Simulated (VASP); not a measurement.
# LuAs3 (P1) in VASP: single point with r2SCAN

Aim: the single point of LuAs3 with r2SCAN.

All numbers are computed with VASP 6.6.1; they aren't measurements. Logs are shortened: lines on timing, memory, paths and dates and some standing lists are left out, and cuts for length are marked.

## 1. The cell of the first run

The typed cell holds 4 atoms: a = 4.435 Å, b = 4.410 Å, c = 4.425 Å, α = 90.16°, β = 90.36°, γ = 89.74°.

## 2. Single point, r2SCAN

POSCAR reads:

```
LuAs3
1.0
    4.4347304200      0.0098955600     -0.0139382500
    0.0098955600      4.4096844100     -0.0060092100
   -0.0139382500     -0.0060092100      4.4252815600
Lu As
1 3
Direct
    0.0084410000      0.9803660000      0.9724100000
    0.0042900000      0.4917110000      0.4971370000
    0.5166510000      0.0367320000      0.5225080000
    0.5025170000      0.5074300000      0.9803300000
```

INCAR.step1 reads:

```
SYSTEM = LuAs3
ALGO = Normal
EDIFF = 1E-5
ENCUT = 660
GGA = PE
GGA_COMPAT = .FALSE.
ISMEAR = -1
LASPH = .TRUE.
LCHARG = .FALSE.
LREAL = .FALSE.
LWAVE = .TRUE.
NBANDS = 28
NELM = 120
PREC = Accurate
SIGMA = 0.1
```

INCAR.step2 reads:

```
SYSTEM = LuAs3
ALGO = Normal
EDIFF = 1E-6
ENCUT = 660
GGA_COMPAT = .FALSE.
ISIF = 2
ISMEAR = -1
ISTART = 1
LASPH = .TRUE.
LCHARG = .TRUE.
LELF = .TRUE.
LMIXTAU = .TRUE.
LREAL = .FALSE.
LVHAR = .TRUE.
LWAVE = .FALSE.
METAGGA = R2SCAN
NBANDS = 28
NELM = 120
PREC = Accurate
SIGMA = 0.1
```

KPOINTS reads:

```
k-points
0
G
  4 4 4
  0 0 0
```

Potentials or basis: VASP PAW PBE potentials, release 64 (Lu, As).

Launch:

```
$ cat potpaw_PBE.64/Lu/POTCAR potpaw_PBE.64/As/POTCAR > POTCAR
$ cp INCAR.step1 INCAR
$ mpirun -np 1 vasp_std > vasp.out
$ cp INCAR.step2 INCAR
$ mpirun -np 1 vasp_std > vasp.out
```

OUTCAR:

```text
SYSTEM = LuAs3
   EDIFF = 1E-6
   ENCUT = 660
   ISIF = 2
   ISMEAR = -1
   ISTART = 1
   LASPH = .TRUE.
   LREAL = .FALSE.
   METAGGA = R2SCAN
   NELM = 120
   PREC = Accurate

 ion  position               nearest neighbor table
   1  0.008  0.980  0.972-   3 2.95   2 3.01   4 3.02   3 3.03   4 3.07   2 3.09   2 3.17   4 3.20
                             4 3.22   2 3.23   3 3.29   3 3.32
   2  0.004  0.492  0.497-   1 3.01   1 3.09   1 3.17   1 3.23
   3  0.517  0.037  0.523-   4 2.90   1 2.95   1 3.03   1 3.29   1 3.32
   4  0.503  0.507  0.980-   3 2.90   1 3.02   1 3.07   1 3.20   1 3.22

  LATTYP: Found a triclinic cell.
 ALAT       =     6.2387771008
 B/A-ratio  =     0.7068211504
 C/A-ratio  =     1.0010403598
 COS(alpha) =     0.0012481993
 COS(beta)  =     0.5003273215
 COS(gamma) =     0.7048863303

  Lattice vectors:

 A1 = (   0.0040426900,  -4.4036752000,  -4.4192723500)
 A2 = (  -0.0098955600,  -4.4096844100,   0.0060092100)
 A3 = (  -4.4207921700,  -0.0038863500,  -4.4113433100)

Analysis of symmetry for initial positions (statically):
=====================================================================
 Subroutine PRICEL returns:
 Original cell was already a primitive cell.

 Routine SETGRP: Setting up the symmetry group for a
 triclinic supercell.

 Subroutine GETGRP returns: Found  1 space group operations
 (whereof  1 operations were pure point group operations)
 out of a pool of  2 trial point group operations.

The static configuration has the point symmetry C_1 .

Analysis of symmetry for dynamics (positions and initial velocities):
=====================================================================
 Subroutine PRICEL returns:
 Original cell was already a primitive cell.

 Routine SETGRP: Setting up the symmetry group for a
 triclinic supercell.

 Subroutine GETGRP returns: Found  1 space group operations
 (whereof  1 operations were pure point group operations)
 out of a pool of  2 trial point group operations.

The dynamic configuration has the point symmetry C_1 .

 Subroutine INISYM returns: Found  1 space group operations
 (whereof  1 operations are pure point group operations),
 and found     1 'primitive' translations

----------------------------------------------------------------------------------------

                                     Primitive cell

  volume of cell :      86.5383

  direct lattice vectors                    reciprocal lattice vectors
     4.434730420  0.009895560 -0.013938250     0.225496207 -0.000505058  0.000709557
     0.009895560  4.409684410 -0.006009210    -0.000505058  0.226775149  0.000306353
    -0.013938250 -0.006009210  4.425281560     0.000709557  0.000306353  0.225976973

  length of vectors
     4.434763364  4.409699608  4.425307591     0.225497889  0.226775918  0.225978294

  position of ions in fractional coordinates (direct lattice)
     0.008441000  0.980366000  0.972410000
     0.004290000  0.491711000  0.497137000
     0.516651000  0.036732000  0.522508000
     0.502517000  0.507430000  0.980330000

  ion indices of the primitive-cell ions
   primitive index   ion index
                 1           1
                 2           2
                 3           3
                 4           4

----------------------------------------------------------------------------------------

 KPOINTS: k-points

Automatic generation of k-mesh.
 Grid dimensions read from file:
 generate k-points for:    4    4    4

 Generating k-lattice:

  Cartesian coordinates                     Fractional coordinates (reciprocal lattice)
     0.056374052 -0.000126265  0.000177389     0.250000000  0.000000000  0.000000000
    -0.000126265  0.056693787  0.000076588     0.000000000  0.250000000  0.000000000
     0.000177389  0.000076588  0.056494243    -0.000000000  0.000000000  0.250000000

  Length of vectors
     0.056374472  0.056693980  0.056494574

  Shift w.r.t. Gamma in fractional coordinates (k-lattice)
     0.000000000  0.000000000  0.000000000

 Subroutine IBZKPT returns following result:
 ===========================================

 Found     36 irreducible k-points:

 Following reciprocal coordinates:
            Coordinates               Weight
  0.000000  0.000000  0.000000      1.000000
  0.250000  0.000000  0.000000      2.000000
  0.500000  0.000000  0.000000      1.000000
  0.000000  0.250000  0.000000      2.000000
  0.250000  0.250000  0.000000      2.000000
  0.500000  0.250000  0.000000      2.000000
[... 16 lines left out ...]
 -0.000000 -0.250000  0.250000      2.000000
  0.250000 -0.250000  0.250000      2.000000
 [... further k-points ...]
   k-points           NKPTS =     36   k-points in BZ     NKDIM =     36   number of bands    NBANDS=     28
   number of dos      NEDOS =    301   number of ions     NIONS =      4
   total plane-waves  NPLWV =  64000
   dimension x,y,z NGX =    40 NGY =   40 NGZ =   40
   dimension x,y,z NGXF=    80 NGYF=   80 NGZF=   80
   ions per type =               1   3
   NGX,Y,Z   is equivalent  to a cutoff of  14.99, 15.08, 15.03 a.u.
   NGXF,Y,Z  is equivalent  to a cutoff of  29.99, 30.16, 30.05 a.u.
 SYSTEM =  LuAs3
   PREC   = accura    normal or accurate (medium, high low for compatibility)
   ISTART =      1    job   : 0-new  1-cont  2-samecut
   ICHARG =      0    charge: 1-file 2-atom 10-const
   ISPIN  =      1    spin polarized calculation?
   LNONCOLLINEAR =      F non collinear calculations
   LSORBIT =      F    spin-orbit coupling
   LASPH  =      T    aspherical Exc in radial PAW
   ENCUT  =  660.0 eV  48.51 Ry    6.96 a.u.   9.29  9.24  9.27*2*pi/ulx,y,z
   NELM   =    120;   NELMIN=  2; NELMDL=  0     # of ELM steps
   EDIFF  = 0.1E-05   stopping-criterion for ELM
   LREAL  =      F    real-space projection
   EDIFFG = 0.1E-04   stopping-criterion for IOM
   NSW    =      0    number of steps for IOM
   IBRION =     -1    ionic relax: 0-MD 1-quasi-New 2-CG
   NFREE  =      0    steps in history (QN), initial steepest desc. (CG)
   ISIF   =      2    stress and relaxation
   ISYM   =      2    0-nonsym 1-usesym 2-fastsym
   POTIM  = 0.5000    time-step for ionic-motion
   TEBEG  =    0.0;   TEEND  =   0.0 temperature during run
   PSTRESS=    0.0 pullay stress
   NELECT =      40.0000    total number of electrons
   NUPDOWN=      -1.0000    fix difference up-down
   EMIN   =  10.00;   EMAX   =-10.00  energy-range for DOS
   EFERMI =   0.00;   METHOD = LEGACY
   ISMEAR =    -1;   SIGMA  =   0.10  broadening in eV -4-tet -1-fermi 0-gaus
   EFERMI_NEDOS =   21; number of points for ismear=-14 and -15
   IALGO  =     38    algorithm
   IMIX   =      4    mixing-type and parameters
     AMIX     =   0.40;   BMIX     =  1.00
     AMIX_MAG =   1.60;   BMIX_MAG =  1.00
  volume/ion in A,a.u.               =      21.63       146.00
  Fermi-wavevector in a.u.,A,eV,Ry     =   1.265781  2.391980 21.799289  1.602203
  Thomas-Fermi vector in A             =   2.399017
   LORBIT       =      0    0 simple, 1 ext, 2 COOP (PROOUT), +10 PAW based schemes
   METAGGA = R2SCAN    functional components
   LHFCALC =     F    Hartree Fock is set to
   AEXX    =    0.0000 exact exchange contribution
   IVDW    =     0    specifies the selected vdW correction
   LEPSILON=     F    determine dielectric tensor
   LRPA    =     F    only Hartree local field effects (RPA)
 non-spin polarized calculation
  energy-cutoff  :      660.00
  volume of cell :       86.54
 maximum number of plane-waves:      3366
 NGX is ok and might be reduce to    40
   NGX = 19   NGY = 19   NGZ = 19

 number of electron      40.0000000 magnetization

 Free energy of the ion-electron system (eV)
  ---------------------------------------------------
  ext. energy  EPLUGINS =         0.00000000
  ---------------------------------------------------
  free energy    TOTEN  =       -83.56918348 eV

  energy without entropy =      -83.50658261  energy(sigma->0) =      -83.53788304

 E-fermi :   5.1623     XC(G=0): -11.3084

 val. band max:        5.0970232718   @ k =  -0.0000   0.2500   0.2500
 cond. band min:       5.1657942224   @ k =   0.5000   0.2500   0.0000
 fundamental gap:      0.0687709507
 Fermi energy:         5.1623248197

 k-point     1 :       0.0000    0.0000    0.0000
  band No.  band energies     occupation
      1     -53.8419      2.00000
      2     -23.8366      2.00000
      3     -23.8321      2.00000
      4     -23.8263      2.00000
      5      -9.2611      2.00000
      6      -4.5163      2.00000
[... 20 lines left out ...]
     27       8.0171      0.00000
     28       8.2116      0.00000

 k-point     2 :       0.2500    0.0000    0.0000
  band No.  band energies     occupation
      1     -53.8417      2.00000
      2     -23.8440      2.00000
      3     -23.8320      2.00000
      4     -23.8287      2.00000
      5      -8.8202      2.00000
      6      -5.5680      2.00000
[... 20 lines left out ...]
     27       8.5657      0.00000
     28       9.0759      0.00000

 k-point     3 :       0.5000    0.0000    0.0000
  band No.  band energies     occupation
      1     -53.8416      2.00000
      2     -23.8558      2.00000
      3     -23.8311      2.00000
      4     -23.8275      2.00000
      5      -7.9439      2.00000
      6      -6.9206      2.00000
[... 20 lines left out ...]
     27      10.9021      0.00000
     28      10.9721      0.00000

 k-point     4 :       0.0000    0.2500    0.0000
  band No.  band energies     occupation
      1     -53.8417      2.00000
      2     -23.8449      2.00000
      3     -23.8348      2.00000
      4     -23.8251      2.00000
      5      -8.8238      2.00000
      6      -5.4779      2.00000
[... 20 lines left out ...]
     27       8.9127      0.00000
     28       8.9654      0.00000

 k-point     5 :       0.2500    0.2500    0.0000
  band No.  band energies     occupation
      1     -53.8416      2.00000
      2     -23.8439      2.00000
      3     -23.8413      2.00000
      4     -23.8288      2.00000
      5      -8.4157      2.00000
      6      -5.5754      2.00000
[... 20 lines left out ...]
     27       9.2051      0.00000
     28       9.6033      0.00000

 k-point     6 :       0.5000    0.2500    0.0000
  band No.  band energies     occupation
      1     -53.8415      2.00000
      2     -23.8537      2.00000
      3     -23.8411      2.00000
      4     -23.8283      2.00000
      5      -7.5953      2.00000
      6      -6.6421      2.00000
[... 463 lines left out ...]
      5      -6.6382      2.00000
      6      -6.2277      2.00000
[... 20 lines left out ...]
     27       9.9546      0.00000
     28      10.2334      0.00000

 k-point    22 :      -0.2500    0.5000    0.2500
  band No.  band energies     occupation
      1     -53.8414      2.00000
      2     -23.8536      2.00000
      3     -23.8438      2.00000
      4     -23.8335      2.00000
      5      -7.3378      2.00000
      6      -6.3367      2.00000
[... 20 lines left out ...]
     27       9.5660      0.00000
     28      10.4661      0.00000

 k-point    23 :      -0.0000   -0.2500    0.2500
  band No.  band energies     occupation
      1     -53.8416      2.00000
      2     -23.8455      2.00000
      3     -23.8426      2.00000
      4     -23.8254      2.00000
      5      -8.4252      2.00000
      6      -5.5867      2.00000
[... 20 lines left out ...]
     27       9.2935      0.00000
     28       9.5639      0.00000

 k-point    24 :       0.2500   -0.2500    0.2500
  band No.  band energies     occupation
      1     -53.8415      2.00000
      2     -23.8451      2.00000
      3     -23.8413      2.00000
      4     -23.8358      2.00000
      5      -8.0304      2.00000
      6      -5.5628      2.00000
[... 20 lines left out ...]
     27      10.3729      0.00000
     28      10.9873      0.00000

 [... further k-points ...]

------------------------ aborting loop because EDIFF is reached ----------------------------------------

  FORCE on cell =-STRESS in cart. coord.  units (eV):
  Direction    XX          YY          ZZ          XY          YZ          ZX
  --------------------------------------------------------------------------------------
  -------------------------------------------------------------------------------------
  Total       -2.6917019     -3.0440995     -2.8617594     -0.1156887     -0.1730438      0.0401379
  in kB      -49.8343933    -56.3587117    -52.9828507     -2.1418702     -3.2037468      0.7431159
  external PRESSURE =     -53.0586519 kB  Pullay stress =       0.0000000 kB

 VOLUME and BASIS-vectors are now :
 -----------------------------------------------------------------------------
  energy-cutoff  :      660.00
  volume of cell :       86.54
      direct lattice vectors                 reciprocal lattice vectors
     4.434730420  0.009895560 -0.013938250     0.225496207 -0.000505058  0.000709557
     0.009895560  4.409684410 -0.006009210    -0.000505058  0.226775149  0.000306353
    -0.013938250 -0.006009210  4.425281560     0.000709557  0.000306353  0.225976973

 POSITION                                       TOTAL-FORCE (eV/Angst)
 -----------------------------------------------------------------------------------
      0.03358      4.31734      4.29718         0.041313      0.014602      0.336625
      0.01696      2.16535      2.19696         0.020738      0.163455     -0.156260
      2.28429      0.16395      2.30482        -0.136767     -0.132454     -0.418999
      2.21988      2.23669      4.32818         0.074716     -0.045603      0.238634
 -----------------------------------------------------------------------------------
    total drift:                                0.005525      0.002190     -0.001017

  FREE ENERGIE OF THE ION-ELECTRON SYSTEM (eV)
  ---------------------------------------------------
  free  energy   TOTEN  =       -83.5691834819 eV

  energy  without entropy=      -83.5065826055  energy(sigma->0) =      -83.53788304
```

Run time: 5.8 min. Hardware: 1 thread of Intel Xeon (Emerald Rapids), shared host; peak memory 0.35 GiB.

What came out:

* Free energy: -83.5692 eV
* Pressure: -5.3 GPa
* Largest force: 0.460 eV/Å
* Band gap on the k mesh: zero (bands 20 and 21 overlap by 4.17 eV)

Forces in eV/Å, atoms in the order of the input:
```
Lu   0.041  0.015  0.337
As   0.021  0.163 -0.156
As  -0.137 -0.132 -0.419
As   0.075 -0.046  0.239
```

Stress tensor (GPa, compression positive):
```
-4.98 -0.21  0.07
-0.21 -5.64 -0.32
 0.07 -0.32 -5.30
```

Caveat: the cell stands under tension; the PAW data sets were made with another functional, which shifts forces and pressure a little; spin-orbit coupling is left out, which moves the levels of the heavy elements.

The gap in the log of VASP goes by the Fermi energy; the results here count the filled bands.